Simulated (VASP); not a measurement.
# NiGe (R-3m) in VASP: single point with r2SCAN

Aim: the single point of NiGe with r2SCAN.

Everything below comes from runs of VASP 6.6.1. Logs are shortened: lines on timing, memory, paths and dates and some standing lists are left out, and cuts for length are marked.

## (1) The cell of the first run

Symmetry: R-3m, No. 166, trigonal system. Conventional cell: a = 2.832 Å, b = 2.832 Å, c = 11.177 Å, α = 90.00°, β = 90.00°, γ = 120.00°. Ni (site symmetry -3m) has 6 Ge at 2.48 Å and 6 Ni at 2.83 Å within 3.3 Å. Ge (site symmetry -3m) has 6 Ni at 2.48 Å and 6 Ge at 2.83 Å within 3.3 Å.

## (2) Single point, r2SCAN, collinear spin

POSCAR reads:

```
NiGe
1.0
   -1.4835573452     -1.4835573452     -3.4858559201
   -1.4835573452     -3.4858559201     -1.4835573452
   -3.4858559201     -1.4835573452     -1.4835573452
Ni Ge
1 1
Direct
    1.0000000000      1.0000000000      0.0000000000
    0.5000000000      0.5000000000      0.5000000000
```

INCAR.step1 reads:

```
PREC = Accurate
ENCUT = 520
ISMEAR = 0
SIGMA = 0.1
LREAL = F
LASPH = T
NELM = 150
ISPIN = 2
MAGMOM = 0.1 0
LMAXMIX = 4
NBANDS = 23
GGA = PE
ALGO = Normal
EDIFF = 1E-4
LWAVE = T
LCHARG = F
KPAR = 4
```

INCAR.step2 reads:

```
PREC = Accurate
ENCUT = 520
EDIFF = 1E-6
ISMEAR = 0
SIGMA = 0.1
LREAL = F
LASPH = T
NELM = 150
ALGO = Normal
ISIF = 2
LWAVE = F
LCHARG = T
ISPIN = 2
MAGMOM = 0.1 0
LORBIT = 11
LMAXMIX = 4
METAGGA = R2SCAN
LMIXTAU = T
LVHAR = T
NBANDS = 23
ISTART = 1
KPAR = 4
```

KPOINTS reads:

```
Automatic mesh
0
Gamma
  18 18 18
```

Potentials or basis: VASP PAW PBE potentials, release 64 (Ni, Ge_d).

Command:

```sh
cat potpaw_PBE.64/Ni/POTCAR potpaw_PBE.64/Ge_d/POTCAR > POTCAR
cp INCAR.step1 INCAR
mpirun -np 4 vasp_std > vasp.out
cp INCAR.step2 INCAR
mpirun -np 4 vasp_std > vasp.out
```

OUTCAR:

```text
PREC = Accurate
   ENCUT = 520
   EDIFF = 1E-6
   ISMEAR = 0
   LREAL = F
   LASPH = T
   NELM = 150
   ISIF = 2
   ISPIN = 2
   LORBIT = 11
   METAGGA = R2SCAN
   ISTART = 1

 ion  position               nearest neighbor table
   1  0.000  0.000  0.000-   2 2.48   2 2.48   2 2.48   2 2.48   2 2.48   2 2.48
   2  0.500  0.500  0.500-   1 2.48   1 2.48   1 2.48   1 2.48   1 2.48   1 2.48

  LATTYP: Found a trigonal (rhomboedric) cell.
 ALAT       =     4.0685471963
 COS(alpha) =     0.7577973113

  Lattice vectors:

 A1 = (  -1.4835573452,  -1.4835573452,  -3.4858559201)
 A2 = (  -1.4835573452,  -3.4858559201,  -1.4835573452)
 A3 = (  -3.4858559201,  -1.4835573452,  -1.4835573452)

Analysis of symmetry for initial positions (statically):
=====================================================================
 Subroutine PRICEL returns:
 Original cell was already a primitive cell.

 Routine SETGRP: Setting up the symmetry group for a
 trigonal (rhombohedral) supercell.

 Subroutine GETGRP returns: Found 12 space group operations
 (whereof 12 operations were pure point group operations)
 out of a pool of 12 trial point group operations.

The static configuration has the point symmetry D_3d.

Analysis of symmetry for dynamics (positions and initial velocities):
=====================================================================
 Subroutine PRICEL returns:
 Original cell was already a primitive cell.

 Routine SETGRP: Setting up the symmetry group for a
 trigonal (rhombohedral) supercell.

 Subroutine GETGRP returns: Found 12 space group operations
 (whereof 12 operations were pure point group operations)
 out of a pool of 12 trial point group operations.

The dynamic configuration has the point symmetry D_3d.

Analysis of structural, dynamic, and magnetic symmetry:
=====================================================================
 Subroutine PRICEL returns:
 Original cell was already a primitive cell.

 Routine SETGRP: Setting up the symmetry group for a
 trigonal (rhombohedral) supercell.

 Subroutine GETGRP returns: Found 12 space group operations
 (whereof 12 operations were pure point group operations)
 out of a pool of 12 trial point group operations.

The overall configuration has the point symmetry D_3d.

 Subroutine INISYM returns: Found 12 space group operations
 (whereof 12 operations are pure point group operations),
 and found     1 'primitive' translations

[... 117 lines left out ...]
  Thomas-Fermi vector in A             =   2.694368
   LORBIT       =     11    0 simple, 1 ext, 2 COOP (PROOUT), +10 PAW based schemes
   METAGGA = R2SCAN    functional components
   LHFCALC =     F    Hartree Fock is set to
   AEXX    =    0.0000 exact exchange contribution
   IVDW    =     0    specifies the selected vdW correction
   LEPSILON=     F    determine dielectric tensor
   LRPA    =     F    only Hartree local field effects (RPA)
 spin polarized calculation
 Gauss-broadening in eV      SIGMA  =   0.10
  energy-cutoff  :      520.00
  volume of cell :       25.87
 maximum number of plane-waves:       706
   NGX = 15   NGY = 15   NGZ = 15

 number of electron      23.9999993 magnetization       0.0000004

 number of electron      23.9999993 magnetization      -0.0000004

 Free energy of the ion-electron system (eV)
  ---------------------------------------------------
  ext. energy  EPLUGINS =         0.00000000
  ---------------------------------------------------
  free energy    TOTEN  =       -25.85325849 eV

  energy without entropy =      -25.84580527  energy(sigma->0) =      -25.84953188

 E-fermi :   9.3389     XC(G=0): -14.0127

 val. band max:        9.3377237603   @ k =  -0.3333  -0.3333   0.2778
 cond. band min:       9.3390958888   @ k =  -0.3333   0.3333   0.2222
 fundamental gap:      0.0013721286
 Fermi energy:         9.3389330767

 spin component 1

 k-point     1 :       0.0000    0.0000    0.0000
  band No.  band energies     occupation
      1     -16.2509      1.00000
      2     -16.2509      1.00000
      3     -16.1652      1.00000
      4     -16.0863      1.00000
      5     -16.0863      1.00000
      6      -4.8979      1.00000
[... 613 lines left out ...]
     22      34.2318      0.00000
     23      36.2607      0.00000

 [... further k-points ...]

 spin component 2

 k-point     1 :       0.0000    0.0000    0.0000
  band No.  band energies     occupation
      1     -16.2509      1.00000
      2     -16.2509      1.00000
      3     -16.1652      1.00000
      4     -16.0863      1.00000
      5     -16.0863      1.00000
      6      -4.8979      1.00000
[... 613 lines left out ...]
     22      34.2318      0.00000
     23      36.2607      0.00000

 [... further k-points ...]

------------------------ aborting loop because EDIFF is reached ----------------------------------------

  FORCE on cell =-STRESS in cart. coord.  units (eV):
  Direction    XX          YY          ZZ          XY          YZ          ZX
  --------------------------------------------------------------------------------------
  -------------------------------------------------------------------------------------
  Total       -0.0052379     -0.0052379     -0.0052379      0.0024261      0.0024261      0.0024261
  in kB       -0.3243763     -0.3243763     -0.3243763      0.1502473      0.1502473      0.1502473
  external PRESSURE =      -0.3243763 kB  Pullay stress =       0.0000000 kB

 VOLUME and BASIS-vectors are now :
 -----------------------------------------------------------------------------
  energy-cutoff  :      520.00
  volume of cell :       25.87
      direct lattice vectors                 reciprocal lattice vectors
    -1.483557345 -1.483557345 -3.485855920     0.114819543  0.114819543 -0.384606473
    -1.483557345 -3.485855920 -1.483557345     0.114819543 -0.384606473  0.114819543
    -3.485855920 -1.483557345 -1.483557345    -0.384606473  0.114819543  0.114819543

 POSITION                                       TOTAL-FORCE (eV/Angst)
 -----------------------------------------------------------------------------------
      0.00000      0.00000      0.00000         0.000000      0.000000      0.000000
     -3.22649     -3.22649     -3.22649        -0.000000     -0.000000     -0.000000
 -----------------------------------------------------------------------------------
    total drift:                               -0.000000     -0.000000     -0.000000

  FREE ENERGIE OF THE ION-ELECTRON SYSTEM (eV)
  ---------------------------------------------------
  free  energy   TOTEN  =       -25.8532584949 eV

  energy  without entropy=      -25.8458052693  energy(sigma->0) =      -25.84953188

 total charge

# of ion       s       p       d       tot
------------------------------------------
    1        0.427   0.485   8.475   9.386
    2        1.122   1.204  10.099  12.426
--------------------------------------------------
tot          1.549   1.689  18.574  21.812

 magnetization (x)

# of ion       s       p       d       tot
------------------------------------------
    1       -0.000  -0.000  -0.000  -0.000
    2       -0.000  -0.000   0.000  -0.000
--------------------------------------------------
tot         -0.000  -0.000  -0.000  -0.000
```

It took 25 min on 4 MPI ranks of Oxide Virtual Turin-like, shared host; peak memory 0.59 GiB.

Results:

```
Free energy                                           : -25.8533 eV
Pressure                                              : 0.0 GPa
Band gap on the k mesh                                : zero (filled and empty bands overlap)
Net moment                                            : 0.00 μB per cell
Valence electrons inside the program's atomic spheres : Ni 9.39; Ge 12.43
```

Caveat: the PAW data sets were made with another functional, which shifts forces and pressure a little.
